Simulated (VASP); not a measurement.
Wanted: the native input for a VASP 6.6.1 run.

```
Task                   : relaxation of cell and atoms
Functional             : PBE
Potentials or basis    : VASP PAW PBE potentials, release 64 (Ga_d, Bi_d, P)
Cutoff                 : 600 eV
k mesh                 : 8 × 8 × 8
Occupations            : gaussian, width 0.1 eV
Spin                   : no spin polarisation
Dipole correction      : no
Further INCAR settings : ALGO = Normal; EDIFF = 1e-07; IBRION = 2; EDIFFG = -0.01; NSW = 100; ISIF = 3
```

The structure of GaBiP4 lies in POSCAR:

```
GaBiP4
1.0
    0.0000000000      3.7970472889      3.7970472889
    3.7970472889      0.0000000000      3.7970472889
    3.7970472889      3.7970472889      0.0000000000
Ga Bi P
1 1 4
Direct
    0.2500000000      0.2500000000      0.2500000000
    0.0000000000      0.0000000000      0.0000000000
    0.6257700000      0.1226900000      0.6257700000
    0.6257700000      0.6257700000      0.1226900000
    0.6257700000      0.6257700000      0.6257700000
    0.1226900000      0.6257700000      0.6257700000
```

One way to write it, as run:

INCAR

```
ALGO     = Normal         # electronic algorithm
EDIFF    = 1E-7           # SCF threshold, eV
EDIFFG   = -0.01          # ionic threshold
ENCUT    = 600            # plane-wave cutoff, eV
GGA      = PE             # functional
IBRION   = 2              # ionic algorithm
ISIF     = 3              # what is computed and relaxed
ISMEAR   = 0              # smearing method
LASPH    = True           # aspherical terms in the spheres
LCHARG   = False          # write CHGCAR
LREAL    = False          # projectors in reciprocal space
LWAVE    = False          # write WAVECAR
NELM     = 80             # most SCF steps
NSW      = 100            # ionic steps
PREC     = Accurate       # precision mode
SIGMA    = 0.1            # smearing width, eV
```

KPOINTS

```
k-points
0
Gamma
  8 8 8
```

Potentials or basis: VASP PAW PBE potentials, release 64 (Ga_d, Bi_d, P).

The run is started by

```bash
$ cat potpaw_PBE.64/Ga_d/POTCAR potpaw_PBE.64/Bi_d/POTCAR potpaw_PBE.64/P/POTCAR > POTCAR
$ mpirun -np 1 vasp_std > vasp.out
```

It gave:

```json
{"Relaxed volume": "21.77 Å³/atom", "Relaxed cell": "a = 5.695 Å, b = 5.695 Å, c = 5.695 Å, α = 60.00°, β = 60.00°, γ = 60.00°", "Space group after relaxing (to 0.1 Å)": "F-43m (No. 216)", "Energy gained by relaxing": "119.4 meV/atom", "Ionic steps": "25", "Pressure after relaxing": "0.0 GPa", "Largest force after relaxing": "0.006 eV/Å", "Band gap on the k mesh": "zero (bands 24 and 25 overlap by 1.65 eV)"}
```

Caveat: the volume moved by over 15 % at a fixed basis, so the end points are rough; spin-orbit coupling is left out, which moves the levels of the heavy elements.

Wall time 44 min on 1 thread of Intel Xeon 8259CL, with other jobs on the host, peak memory 0.42 GiB.
